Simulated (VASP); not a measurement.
# Hf12C13 in VASP: relaxation of the atoms with PBE

Aim: the relaxation of the atoms of Hf12C13 with PBE.

Everything below comes from runs of VASP 6.6.1. Logs are shortened: lines on timing, memory, paths and dates and some standing lists are left out, and cuts for length are marked.

### 1 The cell of the first run

The cell holds a slab with vacuum, 25 atoms: a = 6.578 Å, b = 6.578 Å, c = 20.084 Å, α = 90.00°, β = 90.00°, γ = 90.00°.

### 2 Relaxation of the atoms, PBE

INCAR reads:

```
SYSTEM = Hf12C13
  ALGO = Normal
  DIPOL = 0.5 0.5 0.320
  EDIFF = 1E-7
  EDIFFG = -0.025
  ENCUT = 520
  GGA = PE
  IBRION = 2
  IDIPOL = 3
  ISIF = 2
  ISMEAR = 0
  KPAR = 4
  LASPH = .TRUE.
  LCHARG = .FALSE.
  LDIPOL = .TRUE.
  LREAL = Auto
  LWAVE = .FALSE.
  NELM = 100
  NSW = 36
  PREC = Accurate
  SIGMA = 0.1
```

KPOINTS reads:

```
k-points
0
G
  4 4 1
  0 0 0
```

POSCAR reads:

```
Hf12C13
1.0
    6.5782051141      0.0000000000      0.0000000000
    0.0000000000      6.5782051141      0.0000000000
    0.0000000000      0.0000000000     20.0841322555
Hf C
12 13
Selective dynamics
Direct
    0.0000000000      0.0000000000      0.1991622017  F F F
    0.0000000000      0.5000000000      0.1991622017  F F F
    0.5000000000      0.0000000000      0.1991622017  F F F
    0.5000000000      0.5000000000      0.1991622017  F F F
    0.2500000000      0.2500000000      0.3119533852  F F F
    0.2500000000      0.7500000000      0.3119533852  F F F
    0.7500000000      0.2500000000      0.3119533852  F F F
    0.7500000000      0.7500000000      0.3119533852  F F F
    0.0000000000      0.0000000000      0.4231522705  F F F
    0.0000000000      0.5000000000      0.4231522705  F F F
    0.5000000000      0.0000000000      0.4231522705  F F F
    0.5000000000      0.5000000000      0.4231522705  F F F
    0.2500000000      0.2500000000      0.1991622017  F F F
    0.2500000000      0.7500000000      0.1991622017  F F F
    0.7500000000      0.2500000000      0.1991622017  F F F
    0.7500000000      0.7500000000      0.1991622017  F F F
    0.0000000000      0.0000000000      0.3115316059  F F F
    0.0000000000      0.5000000000      0.3115316059  F F F
    0.5000000000      0.0000000000      0.3115316059  F F F
    0.5000000000      0.5000000000      0.3115316059  F F F
    0.2500000000      0.2500000000      0.4274086700  F F F
    0.2500000000      0.7500000000      0.4274086700  F F F
    0.7500000000      0.2500000000      0.4274086700  F F F
    0.7500000000      0.7500000000      0.4274086700  F F F
    0.3125000000      0.3750000000      0.5001028736  F F T
```

Potentials or basis: VASP PAW PBE potentials, release 64 (Hf_pv, C).

Launch:

```
$ cat potpaw_PBE.64/Hf_pv/POTCAR potpaw_PBE.64/C/POTCAR > POTCAR
$ mpirun -np 8 vasp_std > vasp.out
```

OUTCAR:

```text
SYSTEM = Hf12C13
   EDIFF = 1E-7
   EDIFFG = -0.025
   ENCUT = 520
   GGA = PE
   IBRION = 2
   ISIF = 2
   ISMEAR = 0
   LASPH = .TRUE.
   LREAL = Auto
   NELM = 100
   NSW = 36
   PREC = Accurate

 ion  position               nearest neighbor table
   1  0.000  0.000  0.199-  17 2.26  14 2.33  15 2.33  16 2.33  13 2.33   6 3.25   7 3.25   8 3.25
                             5 3.25   3 3.29   2 3.29   2 3.29   3 3.29
   2  0.000  0.500  0.199-  18 2.26  14 2.33  15 2.33  16 2.33  13 2.33   6 3.25   7 3.25   8 3.25
                             5 3.25   4 3.29   1 3.29   1 3.29   4 3.29
   3  0.500  0.000  0.199-  19 2.26  14 2.33  15 2.33  16 2.33  13 2.33   6 3.25   7 3.25   8 3.25
                             5 3.25   4 3.29   1 3.29   4 3.29   1 3.29
   4  0.500  0.500  0.199-  20 2.26  14 2.33  15 2.33  16 2.33  13 2.33   6 3.25   7 3.25   8 3.25
                             5 3.25   3 3.29   2 3.29   3 3.29   2 3.29
   5  0.250  0.250  0.312-  13 2.27  21 2.32  18 2.33  19 2.33  20 2.33  17 2.33  11 3.22  12 3.22
                             9 3.22  10 3.22   3 3.25   4 3.25   1 3.25   2 3.25   6 3.29   7 3.29
   6  0.250  0.750  0.312-  14 2.27  22 2.32  18 2.33  19 2.33  20 2.33  17 2.33  11 3.22  12 3.22
                             9 3.22  10 3.22   3 3.25   4 3.25   1 3.25   2 3.25   5 3.29   8 3.29
   7  0.750  0.250  0.312-  15 2.27  23 2.32  18 2.33  19 2.33  20 2.33  17 2.33  11 3.22  12 3.22
                             9 3.22  10 3.22   3 3.25   4 3.25   1 3.25   2 3.25   5 3.29   8 3.29
   8  0.750  0.750  0.312-  16 2.27  24 2.32  18 2.33  19 2.33  20 2.33  17 2.33  11 3.22  12 3.22
                             9 3.22  10 3.22   3 3.25   4 3.25   1 3.25   2 3.25   6 3.29   7 3.29
   9  0.000  0.000  0.423-  17 2.24  21 2.33  22 2.33  23 2.33  24 2.33   6 3.22   7 3.22   8 3.22
                             5 3.22  11 3.29  10 3.29  10 3.29  11 3.29
  10  0.000  0.500  0.423-  18 2.24  21 2.33  22 2.33  23 2.33  24 2.33  25 2.70   7 3.22   8 3.22
                             5 3.22   6 3.22   9 3.29  12 3.29   9 3.29  12 3.29
  11  0.500  0.000  0.423-  19 2.24  21 2.33  22 2.33  23 2.33  24 2.33   6 3.22   7 3.22   8 3.22
                             5 3.22  12 3.29   9 3.29  12 3.29   9 3.29
  12  0.500  0.500  0.423-  25 2.14  20 2.24  22 2.33  23 2.33  24 2.33  21 2.33   7 3.22   8 3.22
                             5 3.22   6 3.22  10 3.29  11 3.29  11 3.29  10 3.29
  13  0.250  0.250  0.199-   5 2.27   2 2.33   3 2.33   4 2.33   1 2.33
  14  0.250  0.750  0.199-   6 2.27   2 2.33   3 2.33   4 2.33   1 2.33
  15  0.750  0.250  0.199-   7 2.27   2 2.33   3 2.33   4 2.33   1 2.33
  16  0.750  0.750  0.199-   8 2.27   2 2.33   3 2.33   4 2.33   1 2.33
  17  0.000  0.000  0.312-   9 2.24   1 2.26   6 2.33   7 2.33   8 2.33   5 2.33
  18  0.000  0.500  0.312-  10 2.24   2 2.26   6 2.33   7 2.33   8 2.33   5 2.33
  19  0.500  0.000  0.312-  11 2.24   3 2.26   6 2.33   7 2.33   8 2.33   5 2.33
  20  0.500  0.500  0.312-  12 2.24   4 2.26   6 2.33   7 2.33   8 2.33   5 2.33
  21  0.250  0.250  0.427-  25 1.73   5 2.32  10 2.33  11 2.33  12 2.33   9 2.33
  22  0.250  0.750  0.427-   6 2.32   9 2.33  10 2.33  11 2.33  12 2.33
  23  0.750  0.250  0.427-   7 2.32   9 2.33  10 2.33  11 2.33  12 2.33
  24  0.750  0.750  0.427-   8 2.32   9 2.33  10 2.33  11 2.33  12 2.33
  25  0.312  0.375  0.500-  21 1.73  12 2.14  10 2.70

  LATTYP: Found a simple tetragonal cell.
 ALAT       =     6.5782051141
 C/A-ratio  =     3.0531325654

  Lattice vectors:

 A1 = (   6.5782051141,   0.0000000000,   0.0000000000)
 A2 = (   0.0000000000,   6.5782051141,   0.0000000000)
 A3 = (   0.0000000000,   0.0000000000,  20.0841322555)

Analysis of symmetry for initial positions (statically):
=====================================================================
 Subroutine PRICEL returns:
 Original cell was already a primitive cell.

 Routine SETGRP: Setting up the symmetry group for a
 simple tetragonal supercell.

 Subroutine GETGRP returns: Found  1 space group operations
 (whereof  1 operations were pure point group operations)
 out of a pool of 16 trial point group operations.

The static configuration has the point symmetry C_1 .

Analysis of symmetry for dynamics (positions and initial velocities):
=====================================================================
 Subroutine PRICEL returns:
 Original cell was already a primitive cell.

 Routine SETGRP: Setting up the symmetry group for a
 simple tetragonal supercell.

 Subroutine GETGRP returns: Found  1 space group operations
 (whereof  1 operations were pure point group operations)
 out of a pool of 16 trial point group operations.

The dynamic configuration has the point symmetry C_1 .

Analysis of constrained symmetry for selective dynamics:
=====================================================================
 Subroutine PRICEL returns:
 Original cell was already a primitive cell.

 Routine SETGRP: Setting up the symmetry group for a
 simple tetragonal supercell.

 Subroutine GETGRP returns: Found  1 space group operations
 (whereof  1 operations were pure point group operations)
 out of a pool of 16 trial point group operations.

The constrained configuration has the point symmetry C_1 .

[... 105 lines left out ...]
  0.000000  0.500000  0.000000      1.000000
  0.250000  0.250000  0.000000      2.000000
 -0.250000  0.250000  0.000000      2.000000
  0.500000  0.250000  0.000000      2.000000
 -0.250000  0.500000  0.000000      2.000000
  0.500000  0.500000  0.000000      1.000000
   k-points           NKPTS =     10   k-points in BZ     NKDIM =     10   number of bands    NBANDS=    104
   number of dos      NEDOS =    301   number of ions     NIONS =     25
   total plane-waves  NPLWV = 375000
   dimension x,y,z NGX =    50 NGY =   50 NGZ =  150
   dimension x,y,z NGXF=   100 NGYF=  100 NGZF=  300
   ions per type =              12  13
   NGX,Y,Z   is equivalent  to a cutoff of  12.64, 12.64, 12.42 a.u.
   NGXF,Y,Z  is equivalent  to a cutoff of  25.27, 25.27, 24.83 a.u.
 SYSTEM =  Hf12C13
   PREC   = accura    normal or accurate (medium, high low for compatibility)
   ISTART =      0    job   : 0-new  1-cont  2-samecut
   ICHARG =      2    charge: 1-file 2-atom 10-const
   ISPIN  =      1    spin polarized calculation?
   LNONCOLLINEAR =      F non collinear calculations
   LSORBIT =      F    spin-orbit coupling
   LASPH  =      T    aspherical Exc in radial PAW
   ENCUT  =  520.0 eV  38.22 Ry    6.18 a.u.  12.23 12.23 37.34*2*pi/ulx,y,z
   NELM   =    100;   NELMIN=  2; NELMDL= -5     # of ELM steps
   EDIFF  = 0.1E-06   stopping-criterion for ELM
   LREAL  =      T    real-space projection
   EDIFFG = -.3E-01   stopping-criterion for IOM
   NSW    =     36    number of steps for IOM
   IBRION =      2    ionic relax: 0-MD 1-quasi-New 2-CG
   NFREE  =      1    steps in history (QN), initial steepest desc. (CG)
   ISIF   =      2    stress and relaxation
   ISYM   =      2    0-nonsym 1-usesym 2-fastsym
   POTIM  = 0.5000    time-step for ionic-motion
   TEBEG  =    0.0;   TEEND  =   0.0 temperature during run
   PSTRESS=    0.0 pullay stress
   NELECT =     172.0000    total number of electrons
   NUPDOWN=      -1.0000    fix difference up-down
   EMIN   =  10.00;   EMAX   =-10.00  energy-range for DOS
   EFERMI =   0.00;   METHOD = LEGACY
   ISMEAR =     0;   SIGMA  =   0.10  broadening in eV -4-tet -1-fermi 0-gaus
   EFERMI_NEDOS =   21; number of points for ismear=-14 and -15
   IALGO  =     38    algorithm
   IMIX   =      4    mixing-type and parameters
     AMIX     =   0.40;   BMIX     =  1.00
     AMIX_MAG =   1.60;   BMIX_MAG =  1.00
  volume/ion in A,a.u.               =      34.76       234.60
  Fermi-wavevector in a.u.,A,eV,Ry     =   0.954029  1.802854 12.383639  0.910172
  Thomas-Fermi vector in A             =   2.082738
   LORBIT       =      0    0 simple, 1 ext, 2 COOP (PROOUT), +10 PAW based schemes
   GGA     = PE    functional components
   LHFCALC =     F    Hartree Fock is set to
   AEXX    =    0.0000 exact exchange contribution
   IVDW    =     0    specifies the selected vdW correction
   LEPSILON=     F    determine dielectric tensor
   LRPA    =     F    only Hartree local field effects (RPA)
 conjugate gradient relaxation of ions
 non-spin polarized calculation
 Gauss-broadening in eV      SIGMA  =   0.10
  energy-cutoff  :      520.00
  volume of cell :      869.10
 maximum number of plane-waves:     23491
 NGX is ok and might be reduce to    50

 dipolmoment           0.000000      0.000000     -0.061680 electrons x Angstroem

--------------------------------------- Ionic step        1  -------------------------------------------

 number of electron     171.9999971 magnetization

 Free energy of the ion-electron system (eV)
  ---------------------------------------------------
  ext. energy  EPLUGINS =         0.00000000
  ---------------------------------------------------
  free energy    TOTEN  =      -248.67907365 eV

  energy without entropy =     -248.63829389  energy(sigma->0) =     -248.65868377

------------------------ aborting loop because EDIFF is reached ----------------------------------------

  FORCE on cell =-STRESS in cart. coord.  units (eV):
  Direction    XX          YY          ZZ          XY          YZ          ZX
  --------------------------------------------------------------------------------------
  -------------------------------------------------------------------------------------
  Total      -14.0100323    -15.8874151     -4.9246583      0.2687711     -3.2470629     -3.0377828
  in kB      -25.8274676    -29.2884191     -9.0785981      0.4954790     -5.9859542     -5.6001467
  external PRESSURE =     -21.3981616 kB  Pullay stress =       0.0000000 kB
[... 158 lines left out ...]
  FREE ENERGIE OF THE ION-ELECTRON SYSTEM (eV)
  ---------------------------------------------------
  free  energy   TOTEN  =      -249.1746715517 eV

  energy  without entropy=     -249.1426190688  energy(sigma->0) =     -249.15864531

[... ionic steps 4 to 12 ...]

--------------------------------------- Ionic step       13  -------------------------------------------

 number of electron     171.9999971 magnetization

------------------------ aborting loop because EDIFF is reached ----------------------------------------
[... 113 lines left out ...]
--------------------------------------- Ionic step       15  -------------------------------------------

 number of electron     171.9999971 magnetization

 dipolmoment           0.000000      0.000000      0.222927 electrons x Angstroem

 Free energy of the ion-electron system (eV)
  ---------------------------------------------------
  ext. energy  EPLUGINS =         0.00000000
  ---------------------------------------------------
  free energy    TOTEN  =      -249.17514325 eV

  energy without entropy =     -249.14278511  energy(sigma->0) =     -249.15896418

 E-fermi :  -0.4676     XC(G=0):  -5.2274

 val. band max:       -0.5098378380   @ k =   0.0000   0.0000   0.0000
 cond. band min:      -0.4444733240   @ k =   0.0000   0.0000   0.0000
 fundamental gap:      0.0653645140
 Fermi energy:        -0.4676363507

 k-point     1 :       0.0000    0.0000    0.0000
  band No.  band energies     occupation
      1     -31.0306      2.00000
      2     -30.9993      2.00000
      3     -30.9549      2.00000
      4     -30.9191      2.00000
      5     -30.8747      2.00000
      6     -30.8608      2.00000
[... 999 lines left out ...]
     97       2.6667      0.00000
     98       2.7222      0.00000
 [bands above 98 left out]

------------------------ aborting loop because EDIFF is reached ----------------------------------------

 vacuum level on the upper side and lower side of the slab       (xc-potential included)         0.402        -0.519

  FORCE on cell =-STRESS in cart. coord.  units (eV):
  Direction    XX          YY          ZZ          XY          YZ          ZX
  --------------------------------------------------------------------------------------
  -------------------------------------------------------------------------------------
  Total      -10.6015516    -13.7718252      0.0030187      1.8860996     -4.4462849     -4.8497212
  in kB      -19.5439400    -25.3883331      0.0055650      3.4770211     -8.1967177     -8.9404518
  external PRESSURE =     -14.9755694 kB  Pullay stress =       0.0000000 kB
[... 40 lines left out ...]
  FREE ENERGIE OF THE ION-ELECTRON SYSTEM (eV)
  ---------------------------------------------------
  free  energy   TOTEN  =      -249.1751432523 eV

  energy  without entropy=     -249.1427851128  energy(sigma->0) =     -249.15896418

 reached required accuracy - stopping structural energy minimisation

 vacuum level on the upper side and lower side of the slab         4.098         3.138
```

It took 22 min on 8 MPI ranks of AMD EPYC 9R45 (Zen 5), shared host; peak memory 0.73 GiB.

What came out:

```yaml
Free_energy: -249.1751 eV
Energy_gained_by_relaxing: 19.8 meV/atom
Ionic_steps: 15
Band_gap_on_the_k_mesh: 0.07 eV
```

The path:
| step | energy change (eV) | largest force on free atoms (eV/Å) | pressure (GPa) |
| --- | --- | --- | --- |
| 1 | 0.0000 | 3.1056 | -2.14 |
| 2 | -0.3789 | 1.8060 | -1.84 |
| 3 | -0.4956 | 0.1357 | -1.47 |
| 4 | -0.4961 | 0.0301 | -1.50 |
| 5 | -0.4961 | 0.0299 | -1.50 |
| 6 | -0.4961 | 0.0292 | -1.50 |
| 7 | -0.4961 | 0.0291 | -1.50 |
| 8 | -0.4961 | 0.0291 | -1.50 |
| 9 | -0.4961 | 0.0290 | -1.50 |
| 10 | -0.4961 | 0.0290 | -1.50 |
| 11 | -0.4961 | 0.0289 | -1.50 |
| 12 | -0.4961 | 0.0287 | -1.50 |
| 13 | -0.4961 | 0.0284 | -1.50 |
| 14 | -0.4961 | 0.0276 | -1.50 |
| 15 | -0.4961 | 0.0250 | -1.50 |

Final structure:
```yaml
crystal:
  lattice:
    - [6.57821, 0.00000, 0.00000]
    - [0.00000, 6.57821, 0.00000]
    - [0.00000, 0.00000, 20.08413]
  atoms:
    - { symbol: Hf, position: [0.00000, 0.00000, 0.19916] }
    - { symbol: Hf, position: [0.00000, 0.50000, 0.19916] }
    - { symbol: Hf, position: [0.50000, 0.00000, 0.19916] }
    - { symbol: Hf, position: [0.50000, 0.50000, 0.19916] }
    - { symbol: Hf, position: [0.25000, 0.25000, 0.31195] }
    - { symbol: Hf, position: [0.25000, 0.75000, 0.31195] }
    - { symbol: Hf, position: [0.75000, 0.25000, 0.31195] }
    - { symbol: Hf, position: [0.75000, 0.75000, 0.31195] }
    - { symbol: Hf, position: [0.00000, 0.00000, 0.42315] }
    - { symbol: Hf, position: [0.00000, 0.50000, 0.42315] }
    - { symbol: Hf, position: [0.50000, 0.00000, 0.42315] }
    - { symbol: Hf, position: [0.50000, 0.50000, 0.42315] }
    - { symbol: C, position: [0.25000, 0.25000, 0.19916] }
    - { symbol: C, position: [0.25000, 0.75000, 0.19916] }
    - { symbol: C, position: [0.75000, 0.25000, 0.19916] }
    - { symbol: C, position: [0.75000, 0.75000, 0.19916] }
    - { symbol: C, position: [0.00000, 0.00000, 0.31153] }
    - { symbol: C, position: [0.00000, 0.50000, 0.31153] }
    - { symbol: C, position: [0.50000, 0.00000, 0.31153] }
    - { symbol: C, position: [0.50000, 0.50000, 0.31153] }
    - { symbol: C, position: [0.25000, 0.25000, 0.42741] }
    - { symbol: C, position: [0.25000, 0.75000, 0.42741] }
    - { symbol: C, position: [0.75000, 0.25000, 0.42741] }
    - { symbol: C, position: [0.75000, 0.75000, 0.42741] }
    - { symbol: C, position: [0.31250, 0.37500, 0.48670] }
```

Levels at points of the mesh, in eV from the valence-band top:
| k point | band 84 | band 85 | band 86 | band 87 | band 88 | band 89 |
| --- | --- | --- | --- | --- | --- | --- |
| (0.00, 0.00, 0.00) | -0.19 | -0.05 | 0.00 | 0.07 | 0.44 | 0.74 |
| (0.50, 0.00, 0.00) | -1.27 | -1.19 | -0.03 | 0.11 | 0.77 | 1.08 |
| (0.00, 0.50, 0.00) | -1.24 | -1.20 | -0.20 | 0.58 | 0.75 | 1.28 |
| (0.50, 0.50, 0.00) | -0.95 | -0.89 | -0.10 | 0.20 | 0.66 | 0.75 |

Caveat: spin-orbit coupling is left out, which moves the levels of the heavy elements.
